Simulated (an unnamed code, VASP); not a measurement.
**One calculation of Si2W, two programs**

File INCAR:

```
SYSTEM = Si2W
ALGO = Normal ; EDIFF = 1E-7
ENCUT = 520 ; GGA = PS
ISIF = 2 ; ISMEAR = 0
LASPH = .TRUE. ; LCHARG = .FALSE.
LREAL = .FALSE. ; LWAVE = .FALSE.
NBANDS = 18 ; NELM = 80
PREC = Accurate ; SIGMA = 0.1
```

KPOINTS

```
k-points
0
G
  18 18 18
  0 0 0
```

Contents of POSCAR:

```
Si2W
1.0
   -1.6847903600      1.6847903600      4.0150964000
    1.6847903600     -1.6847903600      4.0150964000
    1.6847903600      1.6847903600     -4.0150964000
Si W
2 1
Direct
    0.3283372657      0.3283372657      0.0000000000
    0.6716627343      0.6716627343      0.0000000000
    0.0000000000      0.0000000000      0.0000000000
```

Input for the unnamed code:

```yaml
crystal:
  lattice:
    - [-1.68479036, 1.68479036, 4.0150964]
    - [1.68479036, -1.68479036, 4.0150964]
    - [1.68479036, 1.68479036, -4.0150964]
  atoms:
    - { symbol: Si, position: [0.3283372657, 0.3283372657, 0.0] }
    - { symbol: Si, position: [0.6716627343, 0.6716627343, 0.0] }
    - { symbol: W, position: [0.0, 0.0, 0.0] }
basis:
  ecutwfc: 420
kpoints:
  mp_grid: { grid: [18, 18, 18] }
hamiltonian:
  xc: pbesol
scf:
  occupations: { method: gaussian, width: 0.1 }
output:
  forces: true
  stress: true
  eigenvalues: true
  populations: true
```

Alike in both runs: task single point; functional PBEsol; k mesh 18 × 18 × 18; occupations gaussian, width 0.1 eV; no spin polarisation.

|  | VASP | unnamed code |
| --- | --- | --- |
| version | VASP 6.6.1 | unnamed code |
| potentials or method | VASP PAW PBE potentials, release 64 (Si, W_sv) | scalar-relativistic, plane waves, PAW |
| plane-wave cutoff (eV) | 520 | 420 |
| valence electrons in the cell | 22 | 22 |

```csv
,VASP,unnamed code,unnamed code less VASP
gap on the k mesh at the Fermi level (eV),none,none,-
pressure (GPa),-22.5,-22.7,-0.17
"traceless stress, the component that is largest in VASP (GPa)",2.73,2.72,-0.008
rms of the force components (eV/Å),0.450,0.450,-0.0003
```

VASP's potentials were made for PBE, not for PBEsol. Atom by atom the forces differ by 0.000 eV/Å (rms over components). A gap of «none» marks a metal or a gap that the smearing closes.

Spin-orbit coupling is off throughout.
